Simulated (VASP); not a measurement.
The system is SiNi2.

```xyz
12
Lattice="4.9900 0.0000 0.0000 0.0000 3.7200 0.0000 0.0000 0.0000 7.0300" Properties=species:S:1:pos:R:3 pbc="T T T"
Ni    1.6218    2.7900    6.5871
Ni    3.3683    0.9300    0.4429
Ni    0.8732    0.9300    3.0721
Ni    4.1167    2.7900    3.9579
Ni    2.2854    2.7900    2.0879
Ni    2.7046    0.9300    4.9421
Ni    0.2096    0.9300    5.6029
Ni    4.7804    2.7900    1.4271
Si    3.9221    2.7900    6.2286
Si    1.0679    0.9300    0.8014
Si    3.5629    0.9300    2.7136
Si    1.4271    2.7900    4.3164
```

| Property | Result |
| --- | --- |
| Program | VASP 6.6.1 |
| Task | relaxation of cell and atoms |
| Functional | PBE |
| Dispersion | D3(BJ) |
| Potentials or basis | VASP PAW PBE potentials, release 64 (Ni, Si) |
| Cutoff | 600 eV |
| k mesh | 6 × 7 × 4 |
| Occupations | fermi-dirac, width 0.05 eV |
| Spin | collinear spin, ferromagnetic start |
| Starting moments | [1.0, 1.0, 1.0, 1.0, 1.0, 1.0, 1.0, 1.0, 0.0, 0.0, 0.0, 0.0] μB |

At the start: pressure -4.1 GPa; volume 10.87 Å³/atom.

Where does the relaxation end?

Over 18 steps the energy falls by 6.1 meV/atom and the volume is 10.63 Å³/atom (-2.3 %); space group Pnma (No. 62, to 0.1 Å) before and after; moment 0.00 μB per cell.

The path:
| step | energy change (eV) | largest force (eV/Å) | pressure (GPa) | volume (Å³) |
| --- | --- | --- | --- | --- |
| 1 | 0.0000 | 0.3654 | -4.05 | 130.50 |
| 2 | -0.0230 | 0.1750 | 4.70 | 125.37 |
| 3 | -0.0500 | 0.2219 | 0.75 | 127.49 |
| 4 | -0.0634 | 0.1205 | 0.18 | 127.72 |
| 5 | -0.0644 | 0.1435 | 0.01 | 127.81 |
| 6 | -0.0677 | 0.0771 | -0.19 | 127.86 |
| 7 | -0.0686 | 0.0478 | -0.38 | 127.92 |
| 8 | -0.0703 | 0.0454 | 0.37 | 127.41 |
| 9 | -0.0703 | 0.0454 | 0.62 | 127.32 |
| 10 | -0.0714 | 0.0412 | 0.49 | 127.33 |
| 11 | -0.0722 | 0.0392 | 0.37 | 127.34 |
| 12 | -0.0716 | 0.0327 | 0.18 | 127.36 |
| 13 | -0.0723 | 0.0389 | 0.31 | 127.35 |
| 14 | -0.0727 | 0.0245 | 0.02 | 127.54 |
| 15 | -0.0727 | 0.0211 | -0.18 | 127.61 |
| 16 | -0.0727 | 0.0236 | -0.12 | 127.58 |
| 17 | -0.0728 | 0.0125 | -0.11 | 127.55 |
| 18 | -0.0729 | 0.0098 | 0.06 | 127.51 |

Final structure:
```xyz
12
Lattice="4.9116 0.0000 0.0000 0.0000 3.7061 0.0000 0.0000 0.0000 7.0050" Properties=species:S:1:pos:R:3 pbc="T T T"
Ni    1.6137    2.7796    6.5833
Ni    3.2979    0.9265    0.4217
Ni    0.8421    0.9265    3.0808
Ni    4.0695    2.7796    3.9242
Ni    2.2456    2.7796    2.0488
Ni    2.6661    0.9265    4.9562
Ni    0.2103    0.9265    5.5513
Ni    4.7014    2.7796    1.4537
Si    3.8911    2.7796    6.2103
Si    1.0205    0.9265    0.7948
Si    3.4764    0.9265    2.7077
Si    1.4353    2.7796    4.2973
```

Caveat: the moments typed at the start vanished in this run.

The PBE+D3(BJ) cell relaxation behind this (12 atoms in its input) took 57 min of wall time on 4 MPI ranks of Intel Xeon Platinum 8259CL (Skylake/Cascade Lake). Command: `mpirun -np 4 vasp_std > vasp.out`. The host was shared, so the time is rough.
